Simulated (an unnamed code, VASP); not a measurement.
**MoS2: VASP beside the unnamed code**

```xyz
9
Lattice="3.1407 0.0000 0.0000 -1.5704 2.7200 0.0000 0.0000 0.0000 28.0139" Properties=species:S:1:pos:R:3 pbc="T T T"
Mo    1.5704    0.9067    0.0000
Mo    0.0000    1.8133   21.7257
Mo    0.0000    1.8133    6.2882
S     0.0000    1.8133    1.5593
S     1.5704    0.9067   23.2851
S     1.5704    0.9067    7.8463
S     0.0000    1.8133   26.4546
S     1.5704    0.9067   20.1677
S     1.5704    0.9067    4.7288
```

Alike in both runs: functional PBEsol; k mesh 12 × 12 × 1; occupations gaussian, width 0.02 eV; no spin polarisation.

The unnamed code relaxed the structure, and its values are those at the end. VASP's run is a single point on that final structure, the one shown.

|  | VASP | unnamed code |
| --- | --- | --- |
| version | VASP 6.6.1 | unnamed code |
| potentials or method | VASP PAW PBE potentials, release 64 (Mo_sv, S) | scalar-relativistic, plane waves, PAW |
| plane-wave cutoff (eV) | 520 | 420 |
| valence electrons in the cell | 78 | 78 |

The unnamed code gave:

```
gap on the k mesh at the Fermi level (eV) : 1.19
least direct gap on the mesh (eV)         : 1.76
```

Problem. Estimate VASP's values.

Solution. gap on the k mesh at the Fermi level (eV): 1.20; least direct gap on the mesh (eV): 1.77.

VASP's potentials were made for PBE, not for PBEsol. The functional is the same, so the differences come from potentials, cutoffs and numerics.

How long it took:

|  | VASP | unnamed code |
| --- | --- | --- |
| wall time | not given | 132 s |
| run on | 1 core | 2 threads |
| processor | Intel Xeon Platinum 8488C (Sapphire Rapids) | Intel Xeon at 2.5 GHz (Skylake/Cascade Lake) |
| launch command | `mpirun -np 1 vasp_std > vasp.out` | `dft run input.yaml --threads 2 --pin off --max-ram 5120MiB --backend cpu --events-out ev --progress --plain --runs-dir out` |

Each time is that of a single run on a shared host, so it is rough. The unnamed code's time covers its whole relaxation, of 6 steps. The unnamed code was a development build.
